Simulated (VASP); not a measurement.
Input of a VASP 6.6.1 run:

File INCAR:

```
PREC = Accurate ; ENCUT = 520
EDIFF = 1E-7 ; ISMEAR = 0
SIGMA = 0.05 ; LREAL = False
LASPH = True ; NELM = 150
ALGO = Normal ; ISIF = 2
LWAVE = False ; LCHARG = False
ISPIN = 2 ; MAGMOM = 4.97 0 0.01 0.01 0.01 0.01 0.01 0.01
LORBIT = 11 ; LMAXMIX = 4
LDAU = True ; LDAUTYPE = 2
LDAUL = 2 -1 -1 ; LDAUU = 2 0 0
LDAUJ = 0 0 0 ; LDAUPRINT = 1
GGA = CA ; NBANDS = 48
```

The input KPOINTS:

```
regular mesh
0
Gamma
  4 4 4
```

The input POSCAR:

```
MnSnF6
1.0
    2.7049981200      1.5617313900      4.7119995300
   -2.7049981200      1.5617313900      4.7119995300
    0.0000000000     -3.1234627800      4.7119995300
Mn Sn F
1 1 6
Direct
    0.5000000000      0.5000000000      0.5000000000
    0.0000000000      0.0000000000      0.0000000000
    0.4210000000      0.8090000000      0.0190000000
    0.0190000000      0.4210000000      0.8090000000
    0.8090000000      0.0190000000      0.4210000000
    0.5790000000      0.1910000000      0.9810000000
    0.9810000000      0.5790000000      0.1910000000
    0.1910000000      0.9810000000      0.5790000000
```

Potentials or basis: VASP PAW LDA potentials, release 64 (Mn_pv, Sn_d, F).

Command:

```sh
$ cat potpaw_LDA.64/Mn_pv/POTCAR potpaw_LDA.64/Sn_d/POTCAR potpaw_LDA.64/F/POTCAR > POTCAR
$ mpirun -np 1 vasp_std > vasp.out
```

Task: Predict the band gap on the k mesh.

Result: 2.82 eV, indirect (least direct gap 2.88 eV).

Task: What does it give for the net moment?

Result: 5.00 μB per cell.

Task: What does it give for the site moments?

Result: Mn +4.66; Sn +0.00; F +0.01 μB.

Stress tensor (GPa, compression positive):
```
-16.78   0.00   0.00
  0.00 -16.78   0.00
  0.00   0.00 -11.13
```

Caveat: spin-orbit coupling is left out, which moves the levels of the heavy elements; a cell with one magnetic atom can't hold antiferromagnetic order, which such compounds often take; forces of over 1 eV/Å act on the atoms, so gaps and moduli don't describe the material at rest. A k mesh can miss the band edges.

Cost: the LDA+U single point behind this (8 atoms in its input) took 2.1 min (wall time) on one MPI rank of Intel Xeon 6975P-C (Granite Rapids). The host was shared with other jobs, which can slow a run.
